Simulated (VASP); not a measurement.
Set up this calculation in VASP 6.6.1, as the native input.

```
Task                   : single point
Functional             : PBEsol
Potentials or basis    : VASP PAW PBE potentials, release 64 (Sn_d)
Cutoff                 : 520 eV
k mesh                 : 16 × 16 × 16
Occupations            : gaussian, width 0.15 eV
Spin                   : no spin polarisation
Dipole correction      : no
Further INCAR settings : ALGO = Fast; EDIFF = 1e-06; NBANDS = 21
```

The structure of Sn lies in POSCAR:

```
Sn
1.0
   -2.9401404553      2.9401404553      1.5753124591
    2.9401404553     -2.9401404553      1.5753124591
    2.9401404553      2.9401404553     -1.5753124591
Sn
2
Direct
    0.7500000000      0.2500000000      0.5000000000
    0.0000000000      0.0000000000      0.0000000000
```

This cell differs from its parent crystal: strain +0.000 along x and y, -0.015 along z.

These files were run (other wordings do the same):

INCAR

```
ALGO = Fast
EDIFF = 1E-6
ENCUT = 520
GGA = PS
ISIF = 2
ISMEAR = 0
LASPH = T
LCHARG = F
LREAL = F
LWAVE = F
NBANDS = 21
NELM = 80
PREC = Accurate
SIGMA = 0.15
```

KPOINTS

```
k-points
0
Gamma
  16 16 16
```

Potentials or basis: VASP PAW PBE potentials, release 64 (Sn_d).

The run is started by

```bash
$ cat potpaw_PBE.64/Sn_d/POTCAR > POTCAR
$ mpirun -np 1 vasp_std > vasp.out
```

Results of the run:

```yaml
Pressure: -0.8 GPa
Band_gap_on_the_k_mesh: zero (bands 14 and 15 overlap by 4.18 eV)
```

Caveat: the cell differs from its parent crystal (strain +0.000 along x and y, -0.015 along z); the PAW data sets were made with another functional, which shifts forces and pressure a little; spin-orbit coupling is left out, which moves the levels of the heavy elements.

Run time: 3 min on 1 thread of Intel(R) Xeon(R) 6975P-C (Granite Rapids), on a shared host, peak memory 0.44 GiB.
